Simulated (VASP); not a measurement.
Wanted: the native input for a VASP 6.6.1 run.

* Task: single point
* Functional: r2SCAN
* Potentials or basis: VASP PAW PBE potentials, release 64 (Au, Re)
* Cutoff: 520 eV
* k mesh: 6 × 6 × 4
* Occupations: methfessel-paxton, width 0.001 eV
* Spin: no spin polarisation
* Dipole correction: no
* Further INCAR settings: ALGO = Normal; EDIFF = 1e-06; NBANDS = 22

Crystal: ReAu2.

```
Au Re
1.0
     3.21705    0.00000    0.00000
    -1.60852    2.78605    0.00000
     0.00000    0.00000    5.24368
Au Re
2 1
Cartesian
  0.0000 1.8574 1.3686
  1.6085 0.9287 4.1740
  0.0000 0.0000 0.1468
```

These files were run (other wordings do the same):

POSCAR

```
ReAu2
1.0
    3.2170500000      0.0000000000      0.0000000000
   -1.6085250000      2.7860530000      0.0000000000
    0.0000000000      0.0000000000      5.2436810000
Au Re
2 1
Direct
    0.3333300000      0.6666700000      0.2610000000
    0.6666700000      0.3333300000      0.7960000000
    0.0000000000      0.0000000000      0.0280000000
```

INCAR.step1

```
PREC = Accurate ; ENCUT = 520
ISMEAR = 1 ; SIGMA = 0.001
LREAL = F ; LASPH = T
NELM = 100 ; NBANDS = 22
GGA = PE ; ALGO = Normal
EDIFF = 1E-4 ; LWAVE = T
LCHARG = F
```

INCAR.step2

```
PREC = Accurate ; ENCUT = 520
EDIFF = 1E-6 ; ISMEAR = 1
SIGMA = 0.001 ; LREAL = F
LASPH = T ; NELM = 100
ALGO = Normal ; ISIF = 2
LWAVE = F ; LCHARG = F
METAGGA = R2SCAN ; LMIXTAU = T
NBANDS = 22 ; ISTART = 1
```

KPOINTS

```
regular mesh
0
Gamma
  6 6 4
```

Potentials or basis: VASP PAW PBE potentials, release 64 (Au, Re).

Command:

```bash
$ cat potpaw_PBE.64/Au/POTCAR potpaw_PBE.64/Re/POTCAR > POTCAR
$ cp INCAR.step1 INCAR
$ mpirun -np 1 vasp_std > vasp.out
$ cp INCAR.step2 INCAR
$ mpirun -np 1 vasp_std > vasp.out
```

It gave:

| Property | Result |
| --- | --- |
| Pressure | 138.1 GPa |
| Largest force | 14.674 eV/Å |
| Band gap on the k mesh | zero (an odd number of electrons rules out a gap without spin polarisation) |

Caveat: the k points lie up to 0.38 Å⁻¹ apart, too coarse for converged energies and pressures of a metal; the PAW data sets were made with another functional, which shifts forces and pressure a little; spin-orbit coupling is left out, which moves the levels of the heavy elements.

It took 110 s on 1 thread of AMD EPYC 9R45 96-Core Processor (Zen 5) (shared host), peak memory 0.17 GiB.
